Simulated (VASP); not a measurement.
# LiSi3N2 (R-3m) in VASP: notebook

Runs on LiSi3N2. Level: PBE. Tasks: single point.

All numbers are computed with VASP 6.6.1; they aren't measurements. Logs are shortened: lines on timing, memory, paths and dates and some standing lists are left out, and cuts for length are marked.

**1. The cell of the first run**

It takes space group R-3m (No. 166, trigonal). The conventional cell has a = 4.992 Å, b = 4.992 Å, c = 11.848 Å, α = 90.00°, β = 90.00°, γ = 120.00°. Within 3.2 Å of Li (site symmetry -3m) lie 6 Si at 2.44 Å and 6 N at 2.92 Å. Within 3.2 Å of Si (site symmetry 2/m) lie 2 Li at 2.44 Å and 4 Si at 2.50 Å and 6 N at 2.85 to 2.91 Å. N (site symmetry 3m) has 9 Si at 2.85 to 2.91 Å and 3 Li at 2.92 Å and 4 N at 2.98 to 3.04 Å within 3.8 Å.

The cell was generated, and may not be a known phase.

**2. Single point, PBE**

The input, INCAR:

```
SYSTEM = LiSi3N2
PREC = Accurate
ENCUT = 520
EDIFF = 1E-6
ISMEAR = 0
SIGMA = 0.1
LREAL = .FALSE.
LASPH = .TRUE.
NELM = 60
ALGO = Normal
ISIF = 2
LWAVE = .FALSE.
LCHARG = .TRUE.
GGA = PE
LELF = .TRUE.
LVHAR = .TRUE.
NBANDS = 22
```

The input, KPOINTS:

```
regular mesh
0
G
  6 6 6
  0 0 0
```

The input, POSCAR:

```
LiSi3N2
1.0
    2.4962372200      1.4412032300      3.9494063000
   -2.4962372200      1.4412032300      3.9494063000
    0.0000000000     -2.8824064600      3.9494063000
Li Si N
1 3 2
Direct
    0.0000000000      0.0000000000      0.0000000000
    0.0000000000      0.5000000000      0.0000000000
    0.5000000000      0.0000000000      0.0000000000
    0.0000000000      0.0000000000      0.5000000000
    0.6256905800      0.6256905800      0.6256905800
    0.3743094200      0.3743094200      0.3743094200
```

Potentials or basis: VASP PAW PBE potentials, release 64 (Li_sv, Si, N).

Command:

```
$ cat potpaw_PBE.64/Li_sv/POTCAR potpaw_PBE.64/Si/POTCAR potpaw_PBE.64/N/POTCAR > POTCAR
$ mpirun -np 1 vasp_std > vasp.out
```

OUTCAR:

```text
SYSTEM = LiSi3N2
   PREC = Accurate
   ENCUT = 520
   EDIFF = 1E-6
   ISMEAR = 0
   LREAL = .FALSE.
   LASPH = .TRUE.
   NELM = 60
   ISIF = 2
   GGA = PE

 ion  position               nearest neighbor table
   1  0.000  0.000  0.000-   4 2.44   4 2.44   2 2.44   3 2.44   2 2.44   3 2.44
   2  0.000  0.500  0.000-   1 2.44   1 2.44   4 2.50   4 2.50   3 2.50   3 2.50
   3  0.500  0.000  0.000-   1 2.44   1 2.44   4 2.50   4 2.50   2 2.50   2 2.50
   4  0.000  0.000  0.500-   1 2.44   1 2.44   2 2.50   3 2.50   2 2.50   3 2.50
   5  0.626  0.626  0.626-
   6  0.374  0.374  0.374-

  LATTYP: Found a trigonal (rhomboedric) cell.
 ALAT       =     4.8893841260
 COS(alpha) =     0.4786932022

  Lattice vectors:

 A1 = (   2.4962372200,   1.4412032300,   3.9494063000)
 A2 = (  -2.4962372200,   1.4412032300,   3.9494063000)
 A3 = (   0.0000000000,  -2.8824064600,   3.9494063000)

Analysis of symmetry for initial positions (statically):
=====================================================================
 Subroutine PRICEL returns:
 Original cell was already a primitive cell.

 Routine SETGRP: Setting up the symmetry group for a
 trigonal (rhombohedral) supercell.

 Subroutine GETGRP returns: Found 12 space group operations
 (whereof 12 operations were pure point group operations)
 out of a pool of 12 trial point group operations.

The static configuration has the point symmetry D_3d.

Analysis of symmetry for dynamics (positions and initial velocities):
=====================================================================
 Subroutine PRICEL returns:
 Original cell was already a primitive cell.

 Routine SETGRP: Setting up the symmetry group for a
 trigonal (rhombohedral) supercell.

 Subroutine GETGRP returns: Found 12 space group operations
 (whereof 12 operations were pure point group operations)
 out of a pool of 12 trial point group operations.

The dynamic configuration has the point symmetry D_3d.

 Subroutine INISYM returns: Found 12 space group operations
 (whereof 12 operations are pure point group operations),
 and found     1 'primitive' translations

----------------------------------------------------------------------------------------

                                     Primitive cell

  volume of cell :      85.2500

  direct lattice vectors                    reciprocal lattice vectors
     2.496237220  1.441203230  3.949406300     0.200301476  0.115644111  0.084400871
    -2.496237220  1.441203230  3.949406300    -0.200301476  0.115644111  0.084400871
     0.000000000 -2.882406460  3.949406300     0.000000000 -0.231288223  0.084400871

  length of vectors
     4.889384126  4.889384126  4.889384125     0.246206720  0.246206720  0.246206720

  position of ions in fractional coordinates (direct lattice)
     0.000000000  0.000000000  0.000000000
     1.000000000  0.500000000  0.000000000
     0.500000000  1.000000000  0.000000000
     0.000000000  0.000000000  0.500000000
     0.625690580  0.625690580  0.625690580
     0.374309420  0.374309420  0.374309420

  ion indices of the primitive-cell ions
   primitive index   ion index
                 1           1
                 2           2
                 3           3
                 4           4
                 5           5
                 6           6

----------------------------------------------------------------------------------------

 KPOINTS: regular mesh

Automatic generation of k-mesh.
 Grid dimensions read from file:
 generate k-points for:    6    6    6

 Generating k-lattice:

  Cartesian coordinates                     Fractional coordinates (reciprocal lattice)
     0.033383579  0.019274019  0.014066812     0.166666667  0.000000000  0.000000000
    -0.033383579  0.019274019  0.014066812     0.000000000  0.166666667  0.000000000
     0.000000000 -0.038548037  0.014066812     0.000000000  0.000000000  0.166666667

  Length of vectors
     0.041034453  0.041034453  0.041034453

  Shift w.r.t. Gamma in fractional coordinates (k-lattice)
     0.000000000  0.000000000  0.000000000

 Subroutine IBZKPT returns following result:
 ===========================================

 Found     32 irreducible k-points:

 Following reciprocal coordinates:
            Coordinates               Weight
  0.000000  0.000000  0.000000      1.000000
  0.166667  0.000000 -0.000000      6.000000
  0.333333  0.000000  0.000000      6.000000
  0.500000  0.000000  0.000000      3.000000
  0.166667  0.166667 -0.000000      6.000000
  0.333333  0.166667  0.000000     12.000000
[... 16 lines left out ...]
  0.500000  0.500000  0.166667      6.000000
 -0.333333  0.500000  0.166667     12.000000
 [... further k-points ...]
   k-points           NKPTS =     32   k-points in BZ     NKDIM =     32   number of bands    NBANDS=     22
   number of dos      NEDOS =    301   number of ions     NIONS =      6
   total plane-waves  NPLWV =  46656
   dimension x,y,z NGX =    36 NGY =   36 NGZ =   36
   dimension x,y,z NGXF=    72 NGYF=   72 NGZF=   72
   ions per type =               1   3   2
   NGX,Y,Z   is equivalent  to a cutoff of  12.24, 12.24, 12.24 a.u.
   NGXF,Y,Z  is equivalent  to a cutoff of  24.48, 24.48, 24.48 a.u.
 SYSTEM =  LiSi3N2
   PREC   = accura    normal or accurate (medium, high low for compatibility)
   ISTART =      0    job   : 0-new  1-cont  2-samecut
   ICHARG =      2    charge: 1-file 2-atom 10-const
   ISPIN  =      1    spin polarized calculation?
   LNONCOLLINEAR =      F non collinear calculations
   LSORBIT =      F    spin-orbit coupling
   LASPH  =      T    aspherical Exc in radial PAW
   ENCUT  =  520.0 eV  38.22 Ry    6.18 a.u.   9.09  9.09  9.09*2*pi/ulx,y,z
   NELM   =     60;   NELMIN=  2; NELMDL= -5     # of ELM steps
   EDIFF  = 0.1E-05   stopping-criterion for ELM
   LREAL  =      F    real-space projection
   EDIFFG = 0.1E-04   stopping-criterion for IOM
   NSW    =      0    number of steps for IOM
   IBRION =     -1    ionic relax: 0-MD 1-quasi-New 2-CG
   NFREE  =      0    steps in history (QN), initial steepest desc. (CG)
   ISIF   =      2    stress and relaxation
   ISYM   =      2    0-nonsym 1-usesym 2-fastsym
   POTIM  = 0.5000    time-step for ionic-motion
   TEBEG  =    0.0;   TEEND  =   0.0 temperature during run
   PSTRESS=    0.0 pullay stress
   NELECT =      25.0000    total number of electrons
   NUPDOWN=      -1.0000    fix difference up-down
   EMIN   =  10.00;   EMAX   =-10.00  energy-range for DOS
   EFERMI =   0.00;   METHOD = LEGACY
   ISMEAR =     0;   SIGMA  =   0.10  broadening in eV -4-tet -1-fermi 0-gaus
   EFERMI_NEDOS =   21; number of points for ismear=-14 and -15
   IALGO  =     38    algorithm
   IMIX   =      4    mixing-type and parameters
     AMIX     =   0.40;   BMIX     =  1.00
     AMIX_MAG =   1.60;   BMIX_MAG =  1.00
  volume/ion in A,a.u.               =      14.21        95.88
  Fermi-wavevector in a.u.,A,eV,Ry     =   1.087652  2.055365 16.095525  1.182988
  Thomas-Fermi vector in A             =   2.223817
   LORBIT       =      0    0 simple, 1 ext, 2 COOP (PROOUT), +10 PAW based schemes
   GGA     = PE    functional components
   LHFCALC =     F    Hartree Fock is set to
   AEXX    =    0.0000 exact exchange contribution
   IVDW    =     0    specifies the selected vdW correction
   LEPSILON=     F    determine dielectric tensor
   LRPA    =     F    only Hartree local field effects (RPA)
 non-spin polarized calculation
 Gauss-broadening in eV      SIGMA  =   0.10
  energy-cutoff  :      520.00
  volume of cell :       85.25
 maximum number of plane-waves:      2336
   NGX = 19   NGY = 19   NGZ = 19

 number of electron      24.9999994 magnetization

 Free energy of the ion-electron system (eV)
  ---------------------------------------------------
  ext. energy  EPLUGINS =         0.00000000
  ---------------------------------------------------
  free energy    TOTEN  =       -24.81992921 eV

  energy without entropy =      -24.80225895  energy(sigma->0) =      -24.81109408

 E-fermi :   5.0812     XC(G=0): -10.1319

 val. band max:        5.0692695503   @ k =  -0.3333   0.5000   0.3333
 cond. band min:       5.0925191150   @ k =   0.5000   0.3333   0.3333
 fundamental gap:      0.0232495646
 Fermi energy:         5.0812002891

 k-point     1 :       0.0000    0.0000    0.0000
  band No.  band energies     occupation
      1     -40.9868      2.00000
      2      -8.7170      2.00000
      3      -6.5358      2.00000
      4      -4.4529      2.00000
      5      -0.6465      2.00000
      6       1.0183      2.00000
[... 14 lines left out ...]
     21      14.4538      0.00000
     22      14.4814      0.00000

 k-point     2 :       0.1667    0.0000   -0.0000
  band No.  band energies     occupation
      1     -40.9868      2.00000
      2      -8.5703      2.00000
      3      -6.6148      2.00000
      4      -4.5232      2.00000
      5      -1.5847      2.00000
      6       0.5702      2.00000
[... 14 lines left out ...]
     21      12.5519      0.00000
     22      13.9816      0.00000

 k-point     3 :       0.3333    0.0000    0.0000
  band No.  band energies     occupation
      1     -40.9868      2.00000
      2      -8.1872      2.00000
      3      -6.8439      2.00000
      4      -4.7129      2.00000
      5      -2.6731      2.00000
      6       0.1828      2.00000
[... 14 lines left out ...]
     21      11.7229      0.00000
     22      13.2163      0.00000
[... 476 lines left out ...]
 k-point    23 :       0.5000    0.5000    0.1667
  band No.  band energies     occupation
      1     -40.9867      2.00000
      2      -7.5715      2.00000
      3      -7.1317      2.00000
      4      -5.2918      2.00000
      5      -3.0260      2.00000
      6      -0.8929      2.00000
[... 14 lines left out ...]
     21      10.8695      0.00000
     22      12.8796      0.00000

 k-point    24 :      -0.3333    0.5000    0.1667
  band No.  band energies     occupation
      1     -40.9867      2.00000
      2      -7.3651      2.00000
      3      -7.3124      2.00000
      4      -5.0156      2.00000
      5      -3.7182      2.00000
      6      -0.6939      2.00000
[... 14 lines left out ...]
     21      11.4581      0.00000
     22      12.6754      0.00000

 [... further k-points ...]

------------------------ aborting loop because EDIFF is reached ----------------------------------------

  FORCE on cell =-STRESS in cart. coord.  units (eV):
  Direction    XX          YY          ZZ          XY          YZ          ZX
  --------------------------------------------------------------------------------------
  -------------------------------------------------------------------------------------
  Total       -4.0400431     -4.0400431     -4.8149783      0.0000000      0.0000000      0.0000000
  in kB      -75.9280825    -75.9280824    -90.4921219      0.0000000      0.0000000      0.0000000
  external PRESSURE =     -80.7827622 kB  Pullay stress =       0.0000000 kB

 VOLUME and BASIS-vectors are now :
 -----------------------------------------------------------------------------
  energy-cutoff  :      520.00
  volume of cell :       85.25
      direct lattice vectors                 reciprocal lattice vectors
     2.496237220  1.441203230  3.949406300     0.200301476  0.115644111  0.084400871
    -2.496237220  1.441203230  3.949406300    -0.200301476  0.115644111  0.084400871
     0.000000000 -2.882406460  3.949406300     0.000000000 -0.231288223  0.084400871

 POSITION                                       TOTAL-FORCE (eV/Angst)
 -----------------------------------------------------------------------------------
      0.00000      0.00000      0.00000        -0.000000      0.000000     -0.000000
     -1.24812      0.72060      1.97470         0.000000     -0.000000     -0.000000
      1.24812      0.72060      1.97470        -0.000000      0.000000     -0.000000
      0.00000     -1.44120      1.97470         0.000000      0.000000     -0.000000
      0.00000      0.00000      7.41332         0.000000      0.000000      0.347616
      0.00000      0.00000      4.43490         0.000000     -0.000000     -0.347616
 -----------------------------------------------------------------------------------
    total drift:                               -0.000000      0.000000      0.000000

  FREE ENERGIE OF THE ION-ELECTRON SYSTEM (eV)
  ---------------------------------------------------
  free  energy   TOTEN  =       -24.8199292071 eV

  energy  without entropy=      -24.8022589454  energy(sigma->0) =      -24.81109408
```

Wall time 2.5 min (1 thread of Oxide Virtual Turin-like, shared host); peak memory 0.19 GiB.

Results:

- Free energy: -24.8199 eV
- Largest force: 0.348 eV/Å
- Band gap on the k mesh: zero (an odd number of electrons rules out a gap without spin polarisation)

Forces in eV/Å, atoms in the order of the input:
```
Li   0.000  0.000  0.000
Si   0.000  0.000  0.000
Si   0.000  0.000  0.000
Si   0.000  0.000  0.000
N    0.000  0.000  0.348
N    0.000  0.000 -0.348
```

Caveat: the cutoff is under 1.25 times the usual one of these potentials, so pressure, stress and relaxed cells hold a basis-set (Pulay) error; an odd number of electrons without spin polarisation forces a metal; a magnetic or distorted state may lie lower.

**3. Single point, PBE, collinear spin, ferromagnetic start**

The input, INCAR:

```
PREC = Accurate ; ENCUT = 520
EDIFF = 1E-7 ; ISMEAR = 0
SIGMA = 0.1 ; LREAL = False
LASPH = True ; NELM = 150
ALGO = Normal ; ISIF = 2
LWAVE = False ; LCHARG = False
ISPIN = 2 ; MAGMOM = 0 0 0 0 1 1
LORBIT = 11 ; GGA = PE
NBANDS = 26
```

The input, KPOINTS:

```
regular mesh
0
Gamma
  6 6 6
```

POSCAR is that of step 2.

Potentials or basis: VASP PAW PBE potentials, release 64 (Li_sv, Si, N).

Command:

```
$ cat potpaw_PBE.64/Li_sv/POTCAR potpaw_PBE.64/Si/POTCAR potpaw_PBE.64/N/POTCAR > POTCAR
$ mpirun -np 1 vasp_std > vasp.out
```

OUTCAR:

```text
PREC = Accurate
   ENCUT = 520
   EDIFF = 1E-7
   ISMEAR = 0
   LREAL = False
   LASPH = True
   NELM = 150
   ISIF = 2
   ISPIN = 2
   LORBIT = 11
   GGA = PE

 ion  position               nearest neighbor table
   1  0.000  0.000  0.000-   4 2.44   4 2.44   2 2.44   3 2.44   2 2.44   3 2.44
   2  0.000  0.500  0.000-   1 2.44   1 2.44   4 2.50   4 2.50   3 2.50   3 2.50
   3  0.500  0.000  0.000-   1 2.44   1 2.44   4 2.50   4 2.50   2 2.50   2 2.50
   4  0.000  0.000  0.500-   1 2.44   1 2.44   2 2.50   3 2.50   2 2.50   3 2.50
   5  0.626  0.626  0.626-
   6  0.374  0.374  0.374-

  LATTYP: Found a trigonal (rhomboedric) cell.
 ALAT       =     4.8893841260
 COS(alpha) =     0.4786932022
[... 1537 lines left out ...]
      0.00000      0.00000      0.00000        -0.000000     -0.000000     -0.000000
     -1.24812      0.72060      1.97470        -0.000000     -0.000000      0.000000
      1.24812      0.72060      1.97470         0.000000      0.000000      0.000000
      0.00000     -1.44120      1.97470         0.000000      0.000000      0.000000
      0.00000      0.00000      7.41332        -0.000000     -0.000000      0.636232
      0.00000      0.00000      4.43490        -0.000000      0.000000     -0.636232
 -----------------------------------------------------------------------------------
    total drift:                               -0.000000      0.000000      0.000000

  FREE ENERGIE OF THE ION-ELECTRON SYSTEM (eV)
  ---------------------------------------------------
  free  energy   TOTEN  =       -24.8405253766 eV

  energy  without entropy=      -24.8250596455  energy(sigma->0) =      -24.83279251

 total charge

# of ion       s       p       d       tot
------------------------------------------
    1        2.031   0.084   0.000   2.115
    2        0.876   0.672   0.000   1.548
    3        0.876   0.672   0.000   1.548
    4        0.876   0.672   0.000   1.548
    5        1.362   1.964   0.000   3.326
    6        1.362   1.964   0.000   3.326
--------------------------------------------------
tot          7.382   6.029   0.000  13.411

 magnetization (x)

# of ion       s       p       d       tot
------------------------------------------
    1       -0.003  -0.007   0.000  -0.010
    2        0.012  -0.042   0.000  -0.030
    3        0.012  -0.042   0.000  -0.030
    4        0.012  -0.042   0.000  -0.030
    5        0.013   0.579   0.000   0.593
    6        0.013   0.579   0.000   0.593
--------------------------------------------------
tot          0.060   1.025   0.000   1.085
```

OSZICAR:

```text
N       E                     dE             d eps       ncg     rms          rms(c)
DAV:   1     0.705950046546E+02    0.70595E+02   -0.97012E+03  3328   0.846E+02
DAV:   2    -0.186622811260E+02   -0.89257E+02   -0.83724E+02  4270   0.164E+02
DAV:   3    -0.252514866259E+02   -0.65892E+01   -0.64667E+01  4672   0.389E+01
DAV:   4    -0.255276544480E+02   -0.27617E+00   -0.27531E+00  5044   0.681E+00
DAV:   5    -0.255309713397E+02   -0.33169E-02   -0.33165E-02  4378   0.783E-01    0.663E+00
DAV:   6    -0.257545432052E+02   -0.22357E+00   -0.12189E+01  4092   0.946E+00    0.720E+00
DAV:   7    -0.248682445619E+02    0.88630E+00   -0.40106E+00  4074   0.566E+00    0.224E+00
DAV:   8    -0.248379669505E+02    0.30278E-01   -0.31695E-01  3682   0.254E+00    0.477E-01
DAV:   9    -0.248391296699E+02   -0.11627E-02   -0.17401E-02  4426   0.525E-01    0.247E-01
DAV:  10    -0.248397746508E+02   -0.64498E-03   -0.17874E-03  4036   0.184E-01    0.162E-01
DAV:  11    -0.248403865255E+02   -0.61187E-03   -0.28324E-03  4340   0.157E-01    0.484E-02
DAV:  12    -0.248404817231E+02   -0.95198E-04   -0.40157E-04  4006   0.846E-02    0.329E-02
DAV:  13    -0.248405134942E+02   -0.31771E-04   -0.14252E-04  4136   0.387E-02    0.177E-02
DAV:  14    -0.248405242777E+02   -0.10784E-04   -0.10081E-04  4506   0.319E-02    0.715E-03
DAV:  15    -0.248405254674E+02   -0.11897E-05   -0.87816E-06  4080   0.142E-02    0.431E-03
DAV:  16    -0.248405253649E+02    0.10248E-06   -0.17541E-06  4214   0.509E-03    0.174E-03
DAV:  17    -0.248405253766E+02   -0.11654E-07   -0.11040E-07  2132   0.182E-03
   1 F= -.24840525E+02 E0= -.24832793E+02  d E =-.154657E-01  mag=     1.3081
```

Run time: 5.3 min. Hardware: 1 thread of Oxide Virtual Turin-like, shared host; peak memory 0.25 GiB.

What came out:

- Free energy: -24.8405 eV
- Largest force: 0.636 eV/Å
- Net moment: 1.31 μB per cell
- Site moments: Li -0.01; Si -0.03; N +0.59 μB
- Valence electrons inside the program's atomic spheres: Li 2.12; Si 1.55; N 3.33

Forces on the atoms (eV/Å):
```
Li   0.000  0.000  0.000
Si   0.000  0.000  0.000
Si   0.000  0.000  0.000
Si   0.000  0.000  0.000
N    0.000  0.000  0.636
N    0.000  0.000 -0.636
```

Levels at points of the mesh, in eV from the Fermi level:
Spin up:
| k point | band 9 | band 10 | band 11 | band 12 | band 13 | band 14 | band 15 | band 16 | band 17 | band 18 |
| --- | --- | --- | --- | --- | --- | --- | --- | --- | --- | --- |
| (0.00, 0.00, 0.00) | -3.57 | -3.56 | -2.66 | -2.14 | -2.14 | 0.23 | 0.23 | 1.77 | 2.01 | 2.01 |
| (0.50, 0.00, 0.00) | -2.99 | -2.59 | -1.67 | -0.99 | -0.14 | 1.05 | 1.09 | 1.25 | 2.69 | 3.47 |
| (0.50, 0.50, 0.00) | -1.89 | -1.05 | -0.93 | -0.63 | -0.34 | 0.64 | 1.48 | 1.70 | 1.94 | 2.98 |
| (0.50, 0.50, 0.50) | -4.27 | -2.54 | -1.71 | -0.88 | -0.88 | 0.25 | 0.60 | 0.60 | 3.67 | 3.67 |
Spin down:
```
           k point  band 8  band 9  band 10  band 11  band 12  band 13  band 14  band 15  band 16  band 17
(0.00, 0.00, 0.00)   -3.40   -3.32    -3.32    -1.90    -1.24    -1.24     0.43     0.43     2.51     2.57
(0.50, 0.00, 0.00)   -2.82   -2.71    -2.16    -0.88    -0.06     0.92     1.00     1.41     1.59     3.00
(0.50, 0.50, 0.00)   -2.76   -1.38    -0.09     0.20     0.24     0.49     1.18     1.69     1.92     2.03
(0.50, 0.50, 0.50)   -3.90   -3.90    -2.32    -0.93     0.20     0.20     1.04     1.04     1.09     3.76
```

Caveat: the cutoff is under 1.25 times the usual one of these potentials, so pressure, stress and relaxed cells hold a basis-set (Pulay) error; a moment this small can come from the mesh or the smearing.

The gap in the log of VASP goes by the Fermi energy; the results here count the filled bands.